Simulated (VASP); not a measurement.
Write the native input for VASP 6.6.1 that does the following.

```yaml
Task: single point
Functional: PBE
Dispersion: D3(BJ)
Potentials_or_basis: VASP PAW PBE potentials, release 64 (B, P)
Cutoff: 420 eV
k_mesh: 9 × 9 × 1
Occupations: gaussian, width 0.05 eV
Spin: no spin polarisation
Dipole_correction: yes
Further_INCAR_settings: ALGO = Normal; EDIFF = 1e-06; NBANDS = 16; NELMDL = -8
```

The structure of BP lies in POSCAR:

```
BP
1.0
    3.2059829824      0.0000000000      0.0000000000
   -1.6029914912      2.7764627069      0.0000000000
    0.0000000000      0.0000000000     17.5000000000
B P
2 2
Direct
    0.3333333333      0.6666666667      0.2571428571
    0.6666666667      0.3333333333      0.4731428571
    0.6666666667      0.3333333333      0.2571428571
    0.3333333333      0.6666666667      0.4731428571
```

This cell differs from its parent crystal: layers slid over each other.

These files were run (other wordings do the same):

INCAR

```
SYSTEM = BP
  ALGO = Normal
  DIPOL = 0.5 0.5 0.365
  EDIFF = 1E-6
  ENCUT = 420
  GGA = PE
  GGA_COMPAT = .False.
  IDIPOL = 3
  ISIF = 2
  ISMEAR = 0
  IVDW = 12
  LASPH = .True.
  LCHARG = .False.
  LDIPOL = .True.
  LREAL = .False.
  LWAVE = .False.
  NBANDS = 16
  NELM = 120
  NELMDL = -8
  PREC = Accurate
  SIGMA = 0.05
```

KPOINTS

```
k-points
0
Gamma
  9 9 1
  0 0 0
```

Potentials or basis: VASP PAW PBE potentials, release 64 (B, P).

Run with:

```console
$ cat potpaw_PBE.64/B/POTCAR potpaw_PBE.64/P/POTCAR > POTCAR
$ mpirun -np 1 vasp_std > vasp.out
```

It gave:

```json
{
  "Largest force": "0.030 eV/Å",
  "Band gap on the k mesh": "1.17 eV (least direct gap 1.24 eV)",
  "Dispersion energy per atom": "-0.172 eV"
}
```

Caveat: the cell differs from its parent crystal (layers slid over each other).

Wall time 31 s on 1 thread of Intel Xeon 8481C, on a shared host, peak memory 0.25 GiB.
